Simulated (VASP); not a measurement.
Here is a VASP 6.6.1 calculation.

INCAR

```
SYSTEM = SiC
ALGO = Normal
DIPOL = 0.5 0.5 0.356
EDIFF = 1E-6
ENCUT = 520
GGA = PE
GGA_COMPAT = .FALSE.
IDIPOL = 3
ISIF = 2
ISMEAR = 0
IVDW = 12
LASPH = .TRUE.
LCHARG = .TRUE.
LDIPOL = .TRUE.
LELF = .TRUE.
LREAL = .FALSE.
LVACPOTAV = .TRUE.
LVHAR = .TRUE.
LWAVE = .FALSE.
NBANDS = 16
NELM = 120
NELMDL = -8
PREC = Accurate
SIGMA = 0.05
```

The input KPOINTS:

```
k-points
0
G
  9 9 1
  0 0 0
```

File POSCAR:

```
SiC
1.0
    3.0912139046      0.0000000000      0.0000000000
   -1.5456069523      2.6770697699      0.0000000000
    0.0000000000      0.0000000000     17.5000000000
C Si
2 2
Direct
    0.3333333333      0.6666666667      0.2571428571
    0.5000000000      1.3333333333      0.4548571429
    0.6666666667      0.3333333333      0.2571428571
    0.1666666667      1.6666666667      0.4548571429
```

Potentials or basis: VASP PAW PBE potentials, release 64 (C, Si).

The run is started by

```console
$ cat potpaw_PBE.64/C/POTCAR potpaw_PBE.64/Si/POTCAR > POTCAR
$ mpirun -np 1 vasp_std > vasp.out
```

**Question.** Predict the largest force.

**Answer.** 0.148 eV/Å.

**Question.** Estimate the dispersion energy per atom.

**Answer.** -0.175 eV.

**Question.** Estimate the band gap on the k mesh.

**Answer.** 1.80 eV (least direct gap 1.88 eV).

Forces in eV/Å, atoms in the order of the input:
```
C   -0.072  0.038 -0.068
C    0.072 -0.038  0.068
Si  -0.013 -0.016  0.146
Si   0.013  0.016 -0.146
```

Caveat: the cell differs from its parent crystal (layers slid over each other).

The PBE+D3(BJ) single point behind this (4 atoms in its input) took 2.3 min of wall time on one MPI rank of Intel Xeon 8481C. The host was shared with other jobs, which can slow a run.
